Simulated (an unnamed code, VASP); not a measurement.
CdSe in VASP and in the unnamed code

```xyz
4
Lattice="4.3407 -0.0434 0.0000 -2.2080 3.7809 0.0000 0.0000 0.0000 7.0766" Properties=species:S:1:pos:R:3 pbc="T T T"
Cd   -0.0301    2.5056   -0.0033
Cd    2.1628    1.2318    3.5350
Se    0.0015    2.5067    2.6570
Se    2.1313    1.2307    6.1953
```

Change from the starting cell: shear_xy strain -2.0%.

Alike in both runs: task single point; functional r2SCAN; k mesh 12 × 12 × 4; no spin polarisation.

```csv
,VASP,unnamed code
version,VASP 6.6.1,unnamed code
potentials or method,"VASP PAW PBE potentials, release 64 (Cd, Se)","plane waves, PAW"
plane-wave cutoff (eV),520,500
occupations,"gaussian, width 0.01 eV",fixed
valence electrons in the cell,36,72
```

|  | VASP | unnamed code | unnamed code less VASP |
| --- | --- | --- | --- |
| gap on the k mesh at the Fermi level (eV) | 1.06 | 1.07 | +0.011 |
| pressure (GPa) | 0.2 | 0.0 | -0.24 |
| traceless stress, the component that is largest in VASP (GPa) | 0.28 | 0.28 | -0.001 |

VASP's potentials were made for PBE, not for r2SCAN. VASP's potentials hold 36 valence electrons a cell and the unnamed code's 72, so a difference there can come from the potentials and not from the codes.

Cost of the runs:

- unnamed code: 227 s of wall time on 2 threads of an Arm Neoverse N1, started by `dft run input.yaml --threads 2 --pin off --max-ram 2211MiB --backend cpu --events-out ev --progress --plain --runs-dir out`.

Each time is that of a single run on a host shared with other jobs, which can slow it. A run may also have computed things that aren't shown. The unnamed code was a development build.
